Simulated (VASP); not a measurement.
A run of VASP 6.6.1 is set up as follows.

File INCAR:

```
SYSTEM = Rh
ALGO = Normal
EDIFF = 1E-6
ENCUT = 500
GGA = PE
GGA_COMPAT = .FALSE.
ISIF = 2
ISMEAR = 0
LASPH = .TRUE.
LCHARG = .FALSE.
LREAL = .FALSE.
LWAVE = .FALSE.
NBANDS = 14
NELM = 120
PREC = Accurate
SIGMA = 0.1
```

The input KPOINTS:

```
k-points
0
G
  8 8 8
  0 0 0
```

Contents of POSCAR:

```
Rh
1.0
   -1.6528862080      1.6528862080      1.6528862080
    1.6528862080     -1.6528862080      1.6528862080
    1.6528862080      1.6528862080     -1.6528862080
Rh
1
Direct
    0.0000000000      0.0000000000      0.0000000000
```

Potentials or basis: VASP PAW PBE potentials, release 64 (Rh_pv).

Launch:

```sh
$ cat potpaw_PBE.64/Rh_pv/POTCAR > POTCAR
$ mpirun -np 1 vasp_std > vasp.out
```

Q: Predict the band gap on the k mesh.

A: Zero (an odd number of electrons rules out a gap without spin polarisation).

Q: Estimate the pressure.

A: -28.9 GPa.

Caveat: the cell differs from its parent crystal (Zr replaced by Rh, lengths x 0.887, strained); the cell stands under tension.

The PBE single point behind this took 14 s on one MPI rank of Intel Xeon 8259CL. The host was shared, so the time is rough.
